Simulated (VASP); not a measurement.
# ScCo2B4 (Immm) in VASP: single point with PBE

Aim: the single point of ScCo2B4 with PBE.

All numbers are computed with VASP 6.6.1; they aren't measurements. Logs are shortened: lines on timing, memory, paths and dates and some standing lists are left out, and cuts for length are marked.

### Step 1. The cell of the first run

Symmetry: Immm, No. 71, orthorhombic system. Conventional cell: a = 3.101 Å, b = 3.164 Å, c = 12.916 Å, α = 90.00°, β = 90.00°, γ = 90.00°. Within 3.2 Å of Co (site symmetry mm2) lie 7 B at 2.25 to 2.52 Å and 2 Sc at 2.79 Å and 8 Co at 2.86 to 3.16 Å. Within 3.2 Å of Sc (site symmetry mmm) lie 12 B at 2.26 to 2.33 Å and 4 Co at 2.79 Å and 4 Sc at 3.10 to 3.16 Å. Within 2.4 Å of B (site symmetry mm2) lie 2 B at 1.79 Å and 2 Sc at 2.26 Å and 4 Co at 2.33 Å. Within 1.9 Å of B (site symmetry mm2) lie 3 B at 1.45 to 1.79 Å.

### Step 2. Single point, PBE

File INCAR:

```
  PREC = Accurate
  ENCUT = 600
  EDIFF = 1E-6
  ISMEAR = -1
  SIGMA = 0.1
  LREAL = F
  LASPH = T
  NELM = 120
  ALGO = Normal
  ISIF = 2
  LWAVE = F
  LCHARG = T
  GGA = PE
  LELF = T
  LVHAR = T
  NBANDS = 30
  GGA_COMPAT = F
```

File KPOINTS:

```
Automatic mesh
0
Gamma
  7 7 7
```

File POSCAR:

```
ScCo2B4
1.0
    0.0000000000      0.0000000000      3.1010400000
    3.1637180000      0.0000000000      0.0000000000
    1.5818590000      6.4579310000     -1.5505200000
Co Sc B
2 1 4
Direct
    0.1800000000      0.8200000000      0.3600000000
    0.8200000000      0.1800000000      0.6400000000
    0.5000000000      0.0000000000      0.0000000000
    0.3750000000      0.6250000000      0.7500000000
    0.6250000000      0.3750000000      0.2500000000
    0.9440000000      0.5560000000      0.8880000000
    0.0560000000      0.4440000000      0.1120000000
```

Potentials or basis: VASP PAW PBE potentials, release 64 (Co, Sc_sv, B).

On the command line:

```bash
$ cat potpaw_PBE.64/Co/POTCAR potpaw_PBE.64/Sc_sv/POTCAR potpaw_PBE.64/B/POTCAR > POTCAR
$ mpirun -np 1 vasp_std > vasp.out
```

OUTCAR:

```text
PREC = Accurate
   ENCUT = 600
   EDIFF = 1E-6
   ISMEAR = -1
   LREAL = F
   LASPH = T
   NELM = 120
   ISIF = 2
   GGA = PE

 ion  position               nearest neighbor table
   1  0.180  0.820  0.360-   7 2.25   7 2.25   5 2.33   5 2.33   5 2.33   5 2.33   4 2.52   3 2.79
                             3 2.79   2 2.86   2 2.86   2 2.86   2 2.86
   2  0.820  0.180  0.640-   6 2.25   6 2.25   4 2.33   4 2.33   4 2.33   4 2.33   5 2.52   3 2.79
                             3 2.79   1 2.86   1 2.86   1 2.86   1 2.86
   3  0.500  0.000  0.000-   4 2.26   4 2.26   5 2.26   5 2.26   7 2.33   6 2.33   7 2.33   6 2.33
                             7 2.33   6 2.33   6 2.33   7 2.33   1 2.79   2 2.79   2 2.79   1 2.79
   4  0.375  0.625  0.750-   6 1.79   6 1.79   3 2.26   3 2.26   2 2.33   2 2.33   2 2.33   2 2.33
                             1 2.52
   5  0.625  0.375  0.250-   7 1.79   7 1.79   3 2.26   3 2.26   1 2.33   1 2.33   1 2.33   1 2.33
                             2 2.52
   6  0.944  0.556  0.888-   7 1.45   4 1.79   4 1.79   2 2.25   2 2.25   3 2.33   3 2.33   3 2.33
                             3 2.33
   7  0.056  0.444  0.112-   6 1.45   5 1.79   5 1.79   1 2.25   1 2.25   3 2.33   3 2.33   3 2.33
                             3 2.33

  LATTYP: Found a body centered orthorhombic cell.
 ALAT       =     3.1010400000
 B/A-ratio  =     1.0202119289
 C/A-ratio  =     4.1650098032

  Lattice vectors:

 A1 = (   1.5818590000,  -6.4579310000,   1.5505200000)
 A2 = (  -1.5818590000,  -6.4579310000,  -1.5505200000)
 A3 = (   1.5818590000,   6.4579310000,  -1.5505200000)

Analysis of symmetry for initial positions (statically):
=====================================================================
 Subroutine PRICEL returns:
 Original cell was already a primitive cell.

 Routine SETGRP: Setting up the symmetry group for a
 body centered orthorhombic supercell.

 Subroutine GETGRP returns: Found  8 space group operations
 (whereof  8 operations were pure point group operations)
 out of a pool of  8 trial point group operations.

The static configuration has the point symmetry D_2h.

Analysis of symmetry for dynamics (positions and initial velocities):
=====================================================================
 Subroutine PRICEL returns:
 Original cell was already a primitive cell.

 Routine SETGRP: Setting up the symmetry group for a
 body centered orthorhombic supercell.

 Subroutine GETGRP returns: Found  8 space group operations
 (whereof  8 operations were pure point group operations)
 out of a pool of  8 trial point group operations.

The dynamic configuration has the point symmetry D_2h.

 Subroutine INISYM returns: Found  8 space group operations
 (whereof  8 operations are pure point group operations),
 and found     1 'primitive' translations

----------------------------------------------------------------------------------------

                                     Primitive cell

  volume of cell :      63.3576

  direct lattice vectors                    reciprocal lattice vectors
     0.000000000  0.000000000  3.101040000     0.000000000  0.077424178  0.322472461
     3.163718000  0.000000000  0.000000000     0.316083798 -0.077424178  0.000000000
     1.581859000  6.457931000 -1.550520000     0.000000000  0.154848356  0.000000000

  length of vectors
     3.101040000  3.163718000  6.827244171     0.331636837  0.325428134  0.154848356

  position of ions in fractional coordinates (direct lattice)
     0.180000000  0.820000000  0.360000000
     0.820000000  0.180000000  0.640000000
     0.500000000  0.000000000  0.000000000
     0.375000000  0.625000000  0.750000000
     0.625000000  0.375000000  0.250000000
     0.944000000  0.556000000  0.888000000
     0.056000000  0.444000000  0.112000000

  ion indices of the primitive-cell ions
   primitive index   ion index
                 1           1
                 2           2
                 3           3
                 4           4
                 5           5
                 6           6
                 7           7

----------------------------------------------------------------------------------------

 KPOINTS: Automatic mesh

Automatic generation of k-mesh.
 Grid dimensions read from file:
 generate k-points for:    7    7    7

 Generating k-lattice:

  Cartesian coordinates                     Fractional coordinates (reciprocal lattice)
     0.000000000  0.011060597  0.046067494     0.142857143  0.000000000  0.000000000
     0.045154828 -0.011060597  0.000000000     0.000000000  0.142857143 -0.000000000
     0.000000000  0.022121194  0.000000000     0.000000000  0.000000000  0.142857143

  Length of vectors
     0.047376691  0.046489733  0.022121194

  Shift w.r.t. Gamma in fractional coordinates (k-lattice)
     0.000000000  0.000000000  0.000000000

 Subroutine IBZKPT returns following result:
 ===========================================

 Found     64 irreducible k-points:

 Following reciprocal coordinates:
            Coordinates               Weight
  0.000000  0.000000  0.000000      1.000000
  0.142857  0.000000 -0.000000      4.000000
  0.285714  0.000000  0.000000      4.000000
  0.428571  0.000000  0.000000      4.000000
  0.000000  0.142857  0.000000      4.000000
  0.142857  0.142857  0.000000      4.000000
[... 16 lines left out ...]
 -0.428571  0.428571  0.000000      8.000000
 -0.285714  0.428571 -0.000000      8.000000
 [... further k-points ...]
   k-points           NKPTS =     64   k-points in BZ     NKDIM =     64   number of bands    NBANDS=     30
   number of dos      NEDOS =    301   number of ions     NIONS =      7
   total plane-waves  NPLWV =  43904
   dimension x,y,z NGX =    28 NGY =   28 NGZ =   56
   dimension x,y,z NGXF=    56 NGYF=   56 NGZF=  112
   ions per type =               2   1   4
   NGX,Y,Z   is equivalent  to a cutoff of  15.01, 14.71, 13.64 a.u.
   NGXF,Y,Z  is equivalent  to a cutoff of  30.02, 29.43, 27.27 a.u.
 SYSTEM =  unknown system
   PREC   = accura    normal or accurate (medium, high low for compatibility)
   ISTART =      0    job   : 0-new  1-cont  2-samecut
   ICHARG =      2    charge: 1-file 2-atom 10-const
   ISPIN  =      1    spin polarized calculation?
   LNONCOLLINEAR =      F non collinear calculations
   LSORBIT =      F    spin-orbit coupling
   LASPH  =      T    aspherical Exc in radial PAW
   ENCUT  =  600.0 eV  44.10 Ry    6.64 a.u.   6.19  6.32 13.64*2*pi/ulx,y,z
   NELM   =    120;   NELMIN=  2; NELMDL= -5     # of ELM steps
   EDIFF  = 0.1E-05   stopping-criterion for ELM
   LREAL  =      F    real-space projection
   EDIFFG = 0.1E-04   stopping-criterion for IOM
   NSW    =      0    number of steps for IOM
   IBRION =     -1    ionic relax: 0-MD 1-quasi-New 2-CG
   NFREE  =      0    steps in history (QN), initial steepest desc. (CG)
   ISIF   =      2    stress and relaxation
   ISYM   =      2    0-nonsym 1-usesym 2-fastsym
   POTIM  = 0.5000    time-step for ionic-motion
   TEBEG  =    0.0;   TEEND  =   0.0 temperature during run
   PSTRESS=    0.0 pullay stress
   NELECT =      41.0000    total number of electrons
   NUPDOWN=      -1.0000    fix difference up-down
   EMIN   =  10.00;   EMAX   =-10.00  energy-range for DOS
   EFERMI =   0.00;   METHOD = LEGACY
   ISMEAR =    -1;   SIGMA  =   0.10  broadening in eV -4-tet -1-fermi 0-gaus
   EFERMI_NEDOS =   21; number of points for ismear=-14 and -15
   IALGO  =     38    algorithm
   IMIX   =      4    mixing-type and parameters
     AMIX     =   0.40;   BMIX     =  1.00
     AMIX_MAG =   1.60;   BMIX_MAG =  1.00
  volume/ion in A,a.u.               =       9.05        61.08
  Fermi-wavevector in a.u.,A,eV,Ry     =   1.416022  2.675893 27.281283  2.005118
  Thomas-Fermi vector in A             =   2.537400
   LORBIT       =      0    0 simple, 1 ext, 2 COOP (PROOUT), +10 PAW based schemes
   GGA     = PE    functional components
   LHFCALC =     F    Hartree Fock is set to
   AEXX    =    0.0000 exact exchange contribution
   IVDW    =     0    specifies the selected vdW correction
   LEPSILON=     F    determine dielectric tensor
   LRPA    =     F    only Hartree local field effects (RPA)
 non-spin polarized calculation
  energy-cutoff  :      600.00
  volume of cell :       63.36
 maximum number of plane-waves:      2135
 NGX is ok and might be reduce to    28

 number of electron      41.0000001 magnetization

 Free energy of the ion-electron system (eV)
  ---------------------------------------------------
  ext. energy  EPLUGINS =         0.00000000
  ---------------------------------------------------
  free energy    TOTEN  =       -47.76714701 eV

  energy without entropy =      -47.58393262  energy(sigma->0) =      -47.67553981

 E-fermi :   7.7023     XC(G=0): -12.5915

 val. band max:        7.6982231560   @ k =   0.4286   0.1429  -0.0000
 cond. band min:       7.7024666534   @ k =   0.2857   0.0000   0.1429
 fundamental gap:      0.0042434974
 Fermi energy:         7.7023200782

 k-point     1 :       0.0000    0.0000    0.0000
  band No.  band energies     occupation
      1     -39.8532      2.00000
      2     -18.7599      2.00000
      3     -18.6283      2.00000
      4     -18.4755      2.00000
      5      -5.0448      2.00000
      6      -2.0044      2.00000
[... 22 lines left out ...]
     29      14.2370      0.00000
     30      14.3375      0.00000

 k-point     2 :       0.1429    0.0000   -0.0000
  band No.  band energies     occupation
      1     -39.8440      2.00000
      2     -18.7473      2.00000
      3     -18.6145      2.00000
      4     -18.5770      2.00000
      5      -4.7411      2.00000
      6      -1.8638      2.00000
[... 22 lines left out ...]
     29      14.5023      0.00000
     30      14.6888      0.00000

 k-point     3 :       0.2857    0.0000    0.0000
  band No.  band energies     occupation
      1     -39.8234      2.00000
      2     -18.7979      2.00000
      3     -18.7188      2.00000
      4     -18.5834      2.00000
      5      -3.8853      2.00000
      6      -1.4057      2.00000
[... 682 lines left out ...]
     29      14.2990      0.00000
     30      15.0544      0.00000

 k-point    24 :      -0.2857    0.4286   -0.0000
  band No.  band energies     occupation
      1     -39.7812      2.00000
      2     -19.0765      2.00000
      3     -18.7110      2.00000
      4     -18.6416      2.00000
      5      -2.6612      2.00000
      6      -1.1018      2.00000
[... 22 lines left out ...]
     29      14.3677      0.00000
     30      14.9923      0.00000

 [... further k-points ...]

------------------------ aborting loop because EDIFF is reached ----------------------------------------

  FORCE on cell =-STRESS in cart. coord.  units (eV):
  Direction    XX          YY          ZZ          XY          YZ          ZX
  --------------------------------------------------------------------------------------
  -------------------------------------------------------------------------------------
  Total        2.6991408      9.3156152     -4.3506231      0.0000000      0.0000000      0.0000000
  in kB       68.2554894    235.5719563   -110.0179402      0.0000000      0.0000000      0.0000000
  external PRESSURE =      64.6031685 kB  Pullay stress =       0.0000000 kB

 VOLUME and BASIS-vectors are now :
 -----------------------------------------------------------------------------
  energy-cutoff  :      600.00
  volume of cell :       63.36
      direct lattice vectors                 reciprocal lattice vectors
     0.000000000  0.000000000  3.101040000     0.000000000  0.077424178  0.322472461
     3.163718000  0.000000000  0.000000000     0.316083798 -0.077424178  0.000000000
     1.581859000  6.457931000 -1.550520000     0.000000000  0.154848356  0.000000000

 POSITION                                       TOTAL-FORCE (eV/Angst)
 -----------------------------------------------------------------------------------
      3.16372      2.32486      0.00000         0.000000     -0.099913      0.000000
      1.58186      4.13308      1.55052         0.000000      0.099913      0.000000
      0.00000      0.00000      1.55052         0.000000      0.000000      0.000000
      3.16372      4.84345      0.00000        -0.000000     -3.582374      0.000000
      1.58186      1.61448      1.55052         0.000000      3.582374      0.000000
      3.16372      5.73464      1.55052         0.000000     -8.449511      0.000000
      1.58186      0.72329     -0.00000        -0.000000      8.449511     -0.000000
 -----------------------------------------------------------------------------------
    total drift:                               -0.000000     -0.000000      0.000000

  FREE ENERGIE OF THE ION-ELECTRON SYSTEM (eV)
  ---------------------------------------------------
  free  energy   TOTEN  =       -47.7671470059 eV

  energy  without entropy=      -47.5839326233  energy(sigma->0) =      -47.67553981
```

Run time: 4.1 min. Hardware: 1 thread of Intel Xeon 8481C, shared host; peak memory 0.3 GiB.

What came out:

```
Free energy            : -47.7671 eV
Pressure               : 6.5 GPa
Largest force          : 8.450 eV/Å
Band gap on the k mesh : zero (an odd number of electrons rules out a gap without spin polarisation)
```

Forces on the atoms (eV/Å):
```
Co   0.000 -0.100  0.000
Co   0.000  0.100  0.000
Sc   0.000  0.000  0.000
B    0.000 -3.582  0.000
B    0.000  3.582  0.000
B    0.000 -8.450  0.000
B    0.000  8.450  0.000
```

Stress tensor (GPa, compression positive):
```
  6.83   0.00   0.00
  0.00  23.56   0.00
  0.00   0.00 -11.00
```

Caveat: the stress differs along the axes, from -11 to 24 GPa; an odd number of electrons without spin polarisation forces a metal; a magnetic or distorted state may lie lower; the run has no spin polarisation. Spin polarisation is off, so any magnetic state and its effect on volume and gap are missing.
